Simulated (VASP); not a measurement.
Wanted: the native input for a VASP 6.6.1 run.

| Quantity | Value |
| --- | --- |
| Task | relaxation of shape and atoms at fixed volume |
| Functional | PBE |
| Potentials or basis | VASP PAW PBE potentials, release 64 (Si, Mo_sv) |
| Cutoff | 600 eV |
| k mesh | 12 × 12 × 6 |
| Occupations | gaussian, width 0.01 eV |
| Spin | no spin polarisation |
| Dipole correction | no |
| Further INCAR settings | ALGO = Normal; EDIFF = 1e-06; IBRION = 2; EDIFFG = -0.01; NSW = 50; ISIF = 4 |

The structure of Si2Mo lies in POSCAR:

```
Si2Mo
1.0
    4.7693729745      0.0000000000      0.0000000000
   -2.3846864873      4.1303981561      0.0000000000
    0.0000000000      0.0000000000      6.8015502876
Si Mo
6 3
Direct
    0.1641789257      0.8358210743      0.8333333333
    0.3283578513      0.1641789257      0.1666666667
    0.8358210743      0.6716421487      0.5000000000
    0.8358210743      0.1641789257      0.8333333333
    0.6716421487      0.8358210743      0.1666666667
    0.1641789257      0.3283578513      0.5000000000
    0.5000000000      0.0000000000      0.5000000000
    0.0000000000      0.5000000000      0.1666666667
    0.5000000000      0.5000000000      0.8333333333
```

These files were run (other wordings do the same):

INCAR

```
SYSTEM = Si2Mo
ALGO = Normal
EDIFF = 1E-6
EDIFFG = -0.01
ENCUT = 600
GGA = PE
IBRION = 2
ISIF = 4
ISMEAR = 0
KPAR = 4
LASPH = .True.
LCHARG = .False.
LREAL = .False.
LWAVE = .False.
NELM = 100
NSW = 50
PREC = Accurate
SIGMA = 0.01
```

KPOINTS

```
k-points
0
Gamma
  12 12 6
  0 0 0
```

Potentials or basis: VASP PAW PBE potentials, release 64 (Si, Mo_sv).

Launch:

```sh
$ cat potpaw_PBE.64/Si/POTCAR potpaw_PBE.64/Mo_sv/POTCAR > POTCAR
$ mpirun -np 4 vasp_std > vasp.out
```

Results of the run:

- Energy gained by relaxing: 0.1 meV/atom
- Ionic steps: 2
- Pressure after relaxing: -15.7 GPa
- Largest force after relaxing: 0.004 eV/Å
- Band gap on the k mesh: 0.08 eV (least direct gap 0.40 eV)

Wall time 3.5 min on 4 MPI ranks on Oxide Virtual Turin-like Processor (shared host), peak memory 0.52 GiB a rank.
